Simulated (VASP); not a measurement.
Wanted: the native input for a VASP 6.6.1 run.

```
Task                   : electric field gradients
Functional             : PBEsol
Potentials or basis    : VASP PAW PBE potentials, release 64 (Rh_pv)
Cutoff                 : 400 eV
k mesh                 : 16 × 16 × 16
Occupations            : fermi-dirac, width 0.08 eV
Spin                   : no spin polarisation
Dipole correction      : no
Further INCAR settings : ALGO = Normal; EDIFF = 1e-08; NBANDS = 14
```

The structure of Rh lies in POSCAR:

```
Rh
1.0
    0.0190155000      1.9110577500      1.9110577500
    1.9110577500      0.0190155000      1.9110577500
    1.9110577500      1.9110577500      0.0190155000
Rh
1
Direct
    0.0000000000      0.0000000000      0.0000000000
```

This cell differs from its parent crystal: equal xy, yz and zx shear strains of +1 %.

The input as run:

INCAR

```
PREC = Accurate
ENCUT = 400
EDIFF = 1E-8
ISMEAR = -1
SIGMA = 0.08
LREAL = False
LASPH = True
NELM = 120
ALGO = Normal
ISIF = 2
LWAVE = False
LCHARG = False
GGA = PS
LEFG = True
NBANDS = 14
GGA_COMPAT = False
```

KPOINTS

```
regular mesh
0
Gamma
  16 16 16
```

Potentials or basis: VASP PAW PBE potentials, release 64 (Rh_pv).

Launch:

```sh
$ cat potpaw_PBE.64/Rh_pv/POTCAR > POTCAR
$ mpirun -np 1 vasp_std > vasp.out
```

Results of the run:

| Quantity | Value |
| --- | --- |
| Pressure | -6.0 GPa |
| Band gap on the k mesh | zero (an odd number of electrons rules out a gap without spin polarisation) |
| Largest electric field gradient by atom | Rh +1.4 V/Å² |

Caveat: the cell differs from its parent crystal (equal xy, yz and zx shear strains of +1 %); the cell stands under tension; without QUAD_EFG the Cq values of the log hold for a quadrupole moment of 1 mb, not for the nuclei; the PAW data sets were made with another functional, which shifts forces and pressure a little.

Wall time 36 s on 1 thread of AMD EPYC 7R13 Processor (Zen 3), on a shared host, peak memory 0.12 GiB.
